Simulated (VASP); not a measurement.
Crystal: CdS.

```
Cd S
1.0
     0.00000    2.94295    2.94295
     2.94295    0.00000    2.94295
     2.94295    2.94295    0.00000
Cd S
1 1
Direct
  0.00000 0.00000 0.00000
  0.75000 0.75000 0.75000
```

| Quantity | Value |
| --- | --- |
| Program | VASP 6.6.1 |
| Task | relaxation of cell and atoms |
| Functional | LDA |
| Potentials or basis | VASP PAW LDA potentials, release 64 (Cd, S) |
| Cutoff | 500 eV |
| k mesh | 8 × 8 × 8 |
| Occupations | gaussian, width 0.02 eV |
| Spin | no spin polarisation |

At the start: pressure -3.5 GPa; volume 25.49 Å³/atom.

**Question.** Where does the relaxation end?

**Answer.** Over 3 steps the energy falls by 16.7 meV/atom and the volume is 24.04 Å³/atom (-5.7 %); space group F-43m (No. 216, to 0.1 Å) before and after.

Step by step:
```
step  energy change (eV)  largest force (eV/Å)  pressure (GPa)  volume (Å³)
   1              0.0000                0.0000           -3.48        50.98
   2             -0.0280                0.0000            1.63        47.00
   3             -0.0333                0.0000            0.00        48.07
```

Final structure:
```
Cd S
1.0
     0.00000    2.88595    2.88595
     2.88595    0.00000    2.88595
     2.88595    2.88595    0.00000
Cd S
1 1
Direct
  0.00000 0.00000 0.00000
  0.75000 0.75000 0.75000
```

The LDA cell relaxation behind this (2 atoms in its input) took 33 s of wall time on one MPI rank of Intel Xeon 8481C. Launch command: `mpirun -np 1 vasp_std > vasp.out`. The host was shared, so the time is rough.
